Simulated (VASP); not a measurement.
# InSe in VASP: a series of runs, part 2 of 2

VASP 6.6.1.

## (3) Single point, PBE+D3(BJ), collinear spin

Contents of INCAR:

```
PREC = Accurate ; ENCUT = 400
EDIFF = 1E-6 ; ISMEAR = 0
SIGMA = 0.05 ; LREAL = False
LASPH = True ; NELM = 200
ALGO = Normal ; ISIF = 2
LWAVE = False ; LCHARG = False
ISPIN = 2 ; MAGMOM = -1 4 -0.5 -1
LORBIT = 11 ; LDIPOL = True
IDIPOL = 3 ; DIPOL = 0.5 0.5 0.254
GGA = PE ; IVDW = 12
NBANDS = 31 ; GGA_COMPAT = False
NELMDL = -8
```

Contents of KPOINTS:

```
regular mesh
0
Gamma
  9 9 1
```

Contents of POSCAR:

```
InSe
1.0
    4.0270578077      0.0000000000      0.0000000000
   -2.0135289038      3.4875343640      0.0000000000
    0.0000000000      0.0000000000     28.2720974310
In Se
2 2
Direct
    0.0000000000      0.0000000000      0.3038549329
    0.0000000000      0.0000000000      0.2049877078
    0.3333333333      0.6666666667      0.3496751077
    0.3333333333      0.6666666667      0.1591675330
```

Potentials or basis: VASP PAW PBE potentials, release 64 (In_d, Se).

Run with:

```sh
> cat potpaw_PBE.64/In_d/POTCAR potpaw_PBE.64/Se/POTCAR > POTCAR
> mpirun -np 1 vasp_std > vasp.out
```

OUTCAR:

```text
PREC = Accurate
   ENCUT = 400
   EDIFF = 1E-6
   ISMEAR = 0
   LREAL = False
   LASPH = True
   NELM = 200
   ISIF = 2
   ISPIN = 2
   LORBIT = 11
   GGA = PE
   IVDW = 12
   NELMDL = -8
 IVDW          = 12

 ion  position               nearest neighbor table
   1  0.000  0.000  0.304-   3 2.66   3 2.66   3 2.66   2 2.80
   2  0.000  0.000  0.205-   4 2.66   4 2.66   4 2.66   1 2.80
   3  0.333  0.667  0.350-   1 2.66   1 2.66   1 2.66
[... 1046 lines left out ...]
      direct lattice vectors                 reciprocal lattice vectors
     4.027057808  0.000000000  0.000000000     0.248320250  0.143367763  0.000000000
    -2.013528904  3.487534364  0.000000000     0.000000000  0.286735526  0.000000000
     0.000000000  0.000000000 28.272097431     0.000000000  0.000000000  0.035370563

 POSITION                                       TOTAL-FORCE (eV/Angst)
 -----------------------------------------------------------------------------------
      0.00000      0.00000      8.59062         0.000000     -0.000000     -0.015777
      0.00000      0.00000      5.79543         0.000000      0.000000      0.014245
     -0.00000      2.32502      9.88605        -0.000000      0.000000      0.014031
     -0.00000      2.32502      4.50000         0.000000     -0.000000     -0.012500
 -----------------------------------------------------------------------------------
    total drift:                                0.000000     -0.000001     -0.003417

  FREE ENERGIE OF THE ION-ELECTRON SYSTEM (eV)
  ---------------------------------------------------
  free  energy   TOTEN  =       -15.0890999689 eV

  energy  without entropy=      -15.0890999689  energy(sigma->0) =      -15.08909997

 vacuum level on the upper side and lower side of the slab         2.742         2.772

 total charge

# of ion       s       p       d       tot
------------------------------------------
    1        0.858   0.656   9.882  11.396
    2        0.858   0.656   9.882  11.396
    3        1.471   2.333   0.021   3.824
    4        1.471   2.333   0.021   3.825
--------------------------------------------------
tot          4.658   5.976  19.806  30.440

 magnetization (x)

# of ion       s       p       d       tot
------------------------------------------
    1        0.000   0.000  -0.000   0.000
    2       -0.000   0.000  -0.000  -0.000
    3       -0.000  -0.000  -0.000  -0.000
    4        0.000  -0.000  -0.000  -0.000
--------------------------------------------------
tot         -0.000  -0.000  -0.000  -0.000
```

OSZICAR:

```text
N       E                     dE             d eps       ncg     rms          rms(c)
DAV:   1     0.281415492494E+03    0.28142E+03   -0.13191E+04  1616   0.787E+02
DAV:   2     0.192665841811E+02   -0.26215E+03   -0.25586E+03  1758   0.236E+02
DAV:   3    -0.113811629296E+02   -0.30648E+02   -0.30402E+02  1969   0.105E+02
[... 29 lines left out ...]
DAV:  33    -0.142030793746E+02   -0.63520E-05   -0.70954E-08  1381   0.117E-03    0.292E-04
DAV:  34    -0.142030856741E+02   -0.62995E-05   -0.39013E-08  1279   0.882E-04    0.176E-04
DAV:  35    -0.142030898460E+02   -0.41719E-05   -0.45997E-08  1320   0.797E-04    0.121E-04
DAV:  36    -0.142030909704E+02   -0.11244E-05   -0.10668E-08  1285   0.377E-04    0.883E-05
DAV:  37    -0.142030919937E+02   -0.10233E-05   -0.14780E-08  1255   0.481E-04    0.554E-05
DAV:  38    -0.142030925559E+02   -0.56215E-06   -0.59118E-09  1244   0.199E-04
   1 F= -.15089100E+02 E0= -.15089100E+02  d E =-.916843E-16  mag=     0.0000
```

stdout:

```text
POSCAR found type information on POSCAR InSe
 POSCAR found :  2 types and       4 ions
 scaLAPACK will be used
 LDA part: xc-table for (Slater+PW92), standard interpolation
 POSCAR, INCAR and KPOINTS ok, starting setup
 FFT: planning ... GRIDC
 FFT: planning ... GRID_SOFT
 FFT: planning ... GRID
 WAVECAR not read
 entering main loop
```

Run time: 19 min. Hardware: 1 thread of Intel Xeon 8259CL, shared host; peak memory 0.57 GiB.

What came out:

| Quantity | Value |
| --- | --- |
| Free energy | -15.0891 eV |
| Largest force | 0.016 eV/Å |
| Band gap on the k mesh | 1.62 eV (least direct gap 1.69 eV) |
| Net moment | 0.00 μB per cell |
| Valence electrons inside the program's atomic spheres | In 11.40; Se 3.82, 3.83 |
| Dispersion energy per atom | -0.222 eV |

Forces on the atoms (eV/Å):
```
In   0.000  0.000 -0.016
In   0.000  0.000  0.014
Se   0.000  0.000  0.014
Se   0.000  0.000 -0.013
```

Levels at points of the mesh, in eV from the valence-band top:
Spin up:
| k point | band 16 | band 17 | band 18 | band 19 | band 20 | band 21 | band 22 | band 23 |
| --- | --- | --- | --- | --- | --- | --- | --- | --- |
| (0.00, 0.00, 0.00) | -0.45 | -0.37 | -0.37 | -0.07 | 1.62 | 2.84 | 5.08 | 5.08 |
Spin down:
```
           k point  band 17  band 18  band 19  band 20  band 21  band 22
(0.00, 0.00, 0.00)    -0.37    -0.37    -0.07     1.62     2.84     5.08
```

Caveat: spin-orbit coupling is left out, which moves the levels of the heavy elements.
